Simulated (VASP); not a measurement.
# GaP (F-43m) in VASP: single point with LDA

Aim: the single point of GaP with LDA.

Everything below comes from runs of VASP 6.6.1. Logs are shortened: lines on timing, memory, paths and dates and some standing lists are left out, and cuts for length are marked.

### Step 1. The cell of the first run

The structure is cubic, space group F-43m (No. 216). The conventional cell has a = 5.391 Å, b = 5.391 Å, c = 5.391 Å, α = 90.00°, β = 90.00°, γ = 90.00°. Within 3.1 Å of Ga (site symmetry -43m) lie 4 P at 2.33 Å. Within 3.1 Å of P (site symmetry -43m) lie 4 Ga at 2.33 Å.

### Step 2. Single point, LDA

Input file INCAR:

```
ALGO = Normal ; EDIFF = 1E-6
ENCUT = 500 ; GGA = CA
GGA_COMPAT = False ; ISIF = 2
ISMEAR = 0 ; LASPH = True
LCHARG = True ; LELF = True
LREAL = False ; LVHAR = True
LWAVE = False ; NBANDS = 16
NELM = 120 ; PREC = Accurate
SIGMA = 0.02
```

Input file KPOINTS:

```
k-points
0
Gamma
  10 10 10
```

Input file POSCAR:

```
GaP
1.0
    0.0000000000      2.6957342451      2.6957342451
    2.6957342451      0.0000000000      2.6957342451
    2.6957342451      2.6957342451      0.0000000000
Ga P
1 1
Direct
    0.0000000000      0.0000000000      0.0000000000
    0.2500000000      0.2500000000      0.2500000000
```

Potentials or basis: VASP PAW LDA potentials, release 64 (Ga_d, P).

Command:

```bash
$ cat potpaw_LDA.64/Ga_d/POTCAR potpaw_LDA.64/P/POTCAR > POTCAR
$ mpirun -np 1 vasp_std > vasp.out
```

OUTCAR:

```text
EDIFF = 1E-6
   ENCUT = 500
   GGA = CA
   ISIF = 2
   ISMEAR = 0
   LASPH = True
   LREAL = False
   NELM = 120
   PREC = Accurate

 ion  position               nearest neighbor table
   1  0.000  0.000  0.000-   2 2.33   2 2.33   2 2.33   2 2.33
   2  0.250  0.250  0.250-   1 2.33   1 2.33   1 2.33   1 2.33

  LATTYP: Found a face centered cubic cell.
 ALAT       =     5.3914684902

  Lattice vectors:

 A1 = (   0.0000000000,   2.6957342451,   2.6957342451)
 A2 = (   2.6957342451,   0.0000000000,   2.6957342451)
 A3 = (   2.6957342451,   2.6957342451,   0.0000000000)

Analysis of symmetry for initial positions (statically):
=====================================================================
 Subroutine PRICEL returns:
 Original cell was already a primitive cell.

 Routine SETGRP: Setting up the symmetry group for a
 face centered cubic supercell.

 Subroutine GETGRP returns: Found 24 space group operations
 (whereof 24 operations were pure point group operations)
 out of a pool of 48 trial point group operations.

The static configuration has the point symmetry T_d .

Analysis of symmetry for dynamics (positions and initial velocities):
=====================================================================
 Subroutine PRICEL returns:
 Original cell was already a primitive cell.

 Routine SETGRP: Setting up the symmetry group for a
 face centered cubic supercell.

 Subroutine GETGRP returns: Found 24 space group operations
 (whereof 24 operations were pure point group operations)
 out of a pool of 48 trial point group operations.

The dynamic configuration has the point symmetry T_d .

 Subroutine INISYM returns: Found 24 space group operations
 (whereof 24 operations are pure point group operations),
 and found     1 'primitive' translations

----------------------------------------------------------------------------------------

                                     Primitive cell

  volume of cell :      39.1797

  direct lattice vectors                    reciprocal lattice vectors
     0.000000000  2.695734245  2.695734245    -0.185478224  0.185478224  0.185478224
     2.695734245  0.000000000  2.695734245     0.185478224 -0.185478224  0.185478224
     2.695734245  2.695734245  0.000000000     0.185478224  0.185478224 -0.185478224

  length of vectors
     3.812343930  3.812343930  3.812343930     0.321257708  0.321257708  0.321257708

  position of ions in fractional coordinates (direct lattice)
     0.000000000  0.000000000  0.000000000
     0.250000000  0.250000000  0.250000000

  ion indices of the primitive-cell ions
   primitive index   ion index
                 1           1
                 2           2

----------------------------------------------------------------------------------------

 KPOINTS: k-points

Automatic generation of k-mesh.
 Grid dimensions read from file:
 generate k-points for:   10   10   10

 Generating k-lattice:

  Cartesian coordinates                     Fractional coordinates (reciprocal lattice)
    -0.018547822  0.018547822  0.018547822     0.100000000  0.000000000  0.000000000
     0.018547822 -0.018547822  0.018547822     0.000000000  0.100000000  0.000000000
     0.018547822  0.018547822 -0.018547822     0.000000000  0.000000000  0.100000000

  Length of vectors
     0.032125771  0.032125771  0.032125771

  Shift w.r.t. Gamma in fractional coordinates (k-lattice)
     0.000000000  0.000000000  0.000000000

 Subroutine IBZKPT returns following result:
 ===========================================

 Found     47 irreducible k-points:

 Following reciprocal coordinates:
            Coordinates               Weight
  0.000000  0.000000  0.000000      1.000000
  0.100000  0.000000  0.000000      8.000000
  0.200000  0.000000  0.000000      8.000000
  0.300000  0.000000  0.000000      8.000000
  0.400000  0.000000  0.000000      8.000000
  0.500000  0.000000  0.000000      4.000000
[... 16 lines left out ...]
  0.300000  0.300000  0.000000      6.000000
  0.400000  0.300000  0.000000     24.000000
 [... further k-points ...]
   k-points           NKPTS =     47   k-points in BZ     NKDIM =     47   number of bands    NBANDS=     16
   number of dos      NEDOS =    301   number of ions     NIONS =      2
   total plane-waves  NPLWV =  21952
   dimension x,y,z NGX =    28 NGY =   28 NGZ =   28
   dimension x,y,z NGXF=    56 NGYF=   56 NGZF=   56
   ions per type =               1   1
   NGX,Y,Z   is equivalent  to a cutoff of  12.21, 12.21, 12.21 a.u.
   NGXF,Y,Z  is equivalent  to a cutoff of  24.42, 24.42, 24.42 a.u.
 SYSTEM =  unknown system
   PREC   = accura    normal or accurate (medium, high low for compatibility)
   ISTART =      0    job   : 0-new  1-cont  2-samecut
   ICHARG =      2    charge: 1-file 2-atom 10-const
   ISPIN  =      1    spin polarized calculation?
   LNONCOLLINEAR =      F non collinear calculations
   LSORBIT =      F    spin-orbit coupling
   LASPH  =      T    aspherical Exc in radial PAW
   ENCUT  =  500.0 eV  36.75 Ry    6.06 a.u.   6.95  6.95  6.95*2*pi/ulx,y,z
   NELM   =    120;   NELMIN=  2; NELMDL= -5     # of ELM steps
   EDIFF  = 0.1E-05   stopping-criterion for ELM
   LREAL  =      F    real-space projection
   EDIFFG = 0.1E-04   stopping-criterion for IOM
   NSW    =      0    number of steps for IOM
   IBRION =     -1    ionic relax: 0-MD 1-quasi-New 2-CG
   NFREE  =      0    steps in history (QN), initial steepest desc. (CG)
   ISIF   =      2    stress and relaxation
   ISYM   =      2    0-nonsym 1-usesym 2-fastsym
   POTIM  = 0.5000    time-step for ionic-motion
   TEBEG  =    0.0;   TEEND  =   0.0 temperature during run
   PSTRESS=    0.0 pullay stress
   NELECT =      18.0000    total number of electrons
   NUPDOWN=      -1.0000    fix difference up-down
   EMIN   =  10.00;   EMAX   =-10.00  energy-range for DOS
   EFERMI =   0.00;   METHOD = LEGACY
   ISMEAR =     0;   SIGMA  =   0.02  broadening in eV -4-tet -1-fermi 0-gaus
   EFERMI_NEDOS =   21; number of points for ismear=-14 and -15
   IALGO  =     38    algorithm
   IMIX   =      4    mixing-type and parameters
     AMIX     =   0.40;   BMIX     =  1.00
     AMIX_MAG =   1.60;   BMIX_MAG =  1.00
  volume/ion in A,a.u.               =      19.59       132.20
  Fermi-wavevector in a.u.,A,eV,Ry     =   1.263219  2.387137 21.711113  1.595722
  Thomas-Fermi vector in A             =   2.396587
   LORBIT       =      0    0 simple, 1 ext, 2 COOP (PROOUT), +10 PAW based schemes
   GGA     = CA    functional components
   LHFCALC =     F    Hartree Fock is set to
   AEXX    =    0.0000 exact exchange contribution
   IVDW    =     0    specifies the selected vdW correction
   LEPSILON=     F    determine dielectric tensor
   LRPA    =     F    only Hartree local field effects (RPA)
 non-spin polarized calculation
 Gauss-broadening in eV      SIGMA  =   0.02
  energy-cutoff  :      500.00
  volume of cell :       39.18
 maximum number of plane-waves:      1010
   NGX = 13   NGY = 13   NGZ = 13

 number of electron      17.9999998 magnetization

 Free energy of the ion-electron system (eV)
  ---------------------------------------------------
  ext. energy  EPLUGINS =         0.00000000
  ---------------------------------------------------
  free energy    TOTEN  =       -10.45298526 eV

  energy without entropy =      -10.45298526  energy(sigma->0) =      -10.45298526

 E-fermi :   4.9843     XC(G=0): -10.3107

 val. band max:        4.8461752889   @ k =   0.0000   0.0000   0.0000
 cond. band min:       6.2472928376   @ k =   0.4000   0.4000   0.0000
 fundamental gap:      1.4011175487
 Fermi energy:         4.9843093680

 k-point     1 :       0.0000    0.0000    0.0000
  band No.  band energies     occupation
      1      -9.9179      2.00000
      2      -9.9179      2.00000
      3      -9.9179      2.00000
      4      -9.8096      2.00000
      5      -9.8096      2.00000
      6      -7.9133      2.00000
[... 8 lines left out ...]
     15      14.6909      0.00000
     16      14.6909      0.00000

 k-point     2 :       0.1000    0.0000    0.0000
  band No.  band energies     occupation
      1      -9.9275      2.00000
      2      -9.9145      2.00000
      3      -9.9145      2.00000
      4      -9.8096      2.00000
      5      -9.8096      2.00000
      6      -7.7776      2.00000
[... 8 lines left out ...]
     15      14.1756      0.00000
     16      14.1756      0.00000

 k-point     3 :       0.2000    0.0000    0.0000
  band No.  band energies     occupation
      1      -9.9509      2.00000
      2      -9.9063      2.00000
      3      -9.9063      2.00000
      4      -9.8092      2.00000
      5      -9.8092      2.00000
      6      -7.3836      2.00000
[... 8 lines left out ...]
     15      13.7236      0.00000
     16      14.8076      0.00000

 k-point     4 :       0.3000    0.0000    0.0000
  band No.  band energies     occupation
      1      -9.9772      2.00000
      2      -9.8978      2.00000
      3      -9.8978      2.00000
      4      -9.8068      2.00000
      5      -9.8068      2.00000
      6      -6.7770      2.00000
[... 8 lines left out ...]
     15      14.1482      0.00000
     16      14.4247      0.00000

 k-point     5 :       0.4000    0.0000    0.0000
  band No.  band energies     occupation
      1      -9.9970      2.00000
      2      -9.8926      2.00000
      3      -9.8926      2.00000
      4      -9.8032      2.00000
      5      -9.8032      2.00000
      6      -6.0893      2.00000
[... 8 lines left out ...]
     15      15.4215      0.00000
     16      15.4215      0.00000

 k-point     6 :       0.5000    0.0000    0.0000
  band No.  band energies     occupation
      1     -10.0042      2.00000
      2      -9.8910      2.00000
      3      -9.8910      2.00000
      4      -9.8014      2.00000
      5      -9.8014      2.00000
      6      -5.7204      2.00000
[... 8 lines left out ...]
     15      16.6172      0.00000
     16      16.6172      0.00000
[... 267 lines left out ...]
 k-point    21 :      -0.3000    0.2000    0.0000
  band No.  band energies     occupation
      1      -9.9982      2.00000
      2      -9.8872      2.00000
      3      -9.8821      2.00000
      4      -9.8102      2.00000
      5      -9.8072      2.00000
      6      -5.9170      2.00000
[... 8 lines left out ...]
     15      15.8324      0.00000
     16      17.6806      0.00000

 k-point    22 :      -0.2000    0.2000    0.0000
  band No.  band energies     occupation
      1      -9.9828      2.00000
      2      -9.8921      2.00000
      3      -9.8915      2.00000
      4      -9.8136      2.00000
      5      -9.8051      2.00000
      6      -6.5706      2.00000
[... 8 lines left out ...]
     15      16.1898      0.00000
     16      16.9421      0.00000

 k-point    23 :       0.3000    0.3000    0.0000
  band No.  band energies     occupation
      1     -10.0066      2.00000
      2      -9.8719      2.00000
      3      -9.8719      2.00000
      4      -9.8345      2.00000
      5      -9.7938      2.00000
      6      -6.3870      2.00000
[... 8 lines left out ...]
     15      16.0540      0.00000
     16      18.6619      0.00000

 k-point    24 :       0.4000    0.3000    0.0000
  band No.  band energies     occupation
      1     -10.0191      2.00000
      2      -9.8657      2.00000
      3      -9.8633      2.00000
      4      -9.8375      2.00000
      5      -9.7915      2.00000
      6      -5.8355      2.00000
[... 8 lines left out ...]
     15      16.7267      0.00000
     16      18.6866      0.00000

 [... further k-points ...]
[... 5 lines left out ...]
  --------------------------------------------------------------------------------------
  -------------------------------------------------------------------------------------
  Total        0.0163614      0.0163614      0.0163614      0.0000000     -0.0000000     -0.0000000
  in kB        0.6690657      0.6690657      0.6690657      0.0000000     -0.0000000     -0.0000000
  external PRESSURE =       0.6690657 kB  Pullay stress =       0.0000000 kB

 VOLUME and BASIS-vectors are now :
 -----------------------------------------------------------------------------
  energy-cutoff  :      500.00
  volume of cell :       39.18
      direct lattice vectors                 reciprocal lattice vectors
     0.000000000  2.695734245  2.695734245    -0.185478224  0.185478224  0.185478224
     2.695734245  0.000000000  2.695734245     0.185478224 -0.185478224  0.185478224
     2.695734245  2.695734245  0.000000000     0.185478224  0.185478224 -0.185478224

 POSITION                                       TOTAL-FORCE (eV/Angst)
 -----------------------------------------------------------------------------------
      0.00000      0.00000      0.00000        -0.000000     -0.000000      0.000000
      1.34787      1.34787      1.34787         0.000000      0.000000     -0.000000
 -----------------------------------------------------------------------------------
    total drift:                                0.000000      0.000000      0.000000

  FREE ENERGIE OF THE ION-ELECTRON SYSTEM (eV)
  ---------------------------------------------------
  free  energy   TOTEN  =       -10.4529852576 eV

  energy  without entropy=      -10.4529852576  energy(sigma->0) =      -10.45298526
```

Run time: 20 s. Hardware: 1 thread of Intel Xeon 8481C, shared host; peak memory 0.15 GiB.

What came out:

```
Free energy            : -10.4530 eV
Pressure               : 0.1 GPa
Band gap on the k mesh : 1.40 eV (least direct gap 1.91 eV)
```

Levels at points of the mesh, in eV from the valence-band top:
| k point | band 6 | band 7 | band 8 | band 9 | band 10 | band 11 | band 12 | band 13 |
| --- | --- | --- | --- | --- | --- | --- | --- | --- |
| (0.00, 0.00, 0.00) | -12.76 | 0.00 | 0.00 | 0.00 | 1.91 | 3.78 | 3.78 | 3.78 |
| (0.50, 0.00, 0.00) | -10.57 | -6.90 | -1.18 | -1.18 | 1.62 | 4.62 | 4.62 | 8.11 |
| (0.50, 0.50, 0.00) | -9.60 | -6.99 | -2.82 | -2.82 | 1.43 | 1.65 | 10.70 | 10.70 |

A k mesh can miss the band edges.
